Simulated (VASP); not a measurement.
A run of VASP 6.6.1 is set up as follows.

INCAR

```
ALGO     = Normal         # electronic algorithm
EDIFF    = 1E-7           # SCF threshold, eV
ENCUT    = 520            # plane-wave cutoff, eV
GGA      = CA             # functional
ISIF     = 2              # what is computed and relaxed
ISMEAR   = 0              # smearing method
LASPH    = T              # aspherical terms in the spheres
LCHARG   = T              # write CHGCAR
LELF     = T              # ELF
LREAL    = F              # projectors in reciprocal space
LVHAR    = T            
LWAVE    = F              # write WAVECAR
NBANDS   = 35             # bands
NELM     = 60             # most SCF steps
PREC     = Accurate       # precision mode
SIGMA    = 0.05           # smearing width, eV
```

KPOINTS

```
k-points
0
Gamma
  6 6 8
```

POSCAR

```
SnO2
1.0
    4.7212714757      0.0000000000      0.0000000000
    0.0000000000      4.7242464866      0.0000000000
    0.0000000000      0.0000000000      3.1900194031
Sn O
2 4
Direct
    0.5104633919      0.4895021891      0.5000000000
    0.0000000000      0.0000000000      0.0000000000
    0.3055669669      0.3065721211      0.0000000000
    0.8055669669      0.1934278789      0.5000000000
    0.1944330331      0.8065721211      0.5000000000
    0.6944330331      0.6934278789      0.0000000000
```

Potentials or basis: VASP PAW LDA potentials, release 64 (Sn_d, O).

Command:

```sh
$ cat potpaw_LDA.64/Sn_d/POTCAR potpaw_LDA.64/O/POTCAR > POTCAR
$ mpirun -np 1 vasp_std > vasp.out
```

Task: Estimate the band gap on the k mesh.

Result: 1.16 eV.

Task: Predict the largest force.

Result: 1.754 eV/Å.

Task: What does it give for the pressure?

Result: 1.5 GPa.

Stress tensor (GPa, compression positive):
```
 1.51 -0.77  0.00
-0.77  1.51  0.00
 0.00  0.00  1.34
```

Caveat: the cell differs from its parent crystal (atom 1 (Sn) moved +0.070 Å towards its neighbour atom 4 (O) at 2.044 Å); spin-orbit coupling is left out, which moves the levels of the heavy elements; forces of over 1 eV/Å act on the atoms, so gaps and moduli don't describe the material at rest.

Cost: the LDA single point behind this (6 atoms in its input) needed 2.4 min on one MPI rank of Intel Xeon 8481C. The host was shared, so the time is rough.
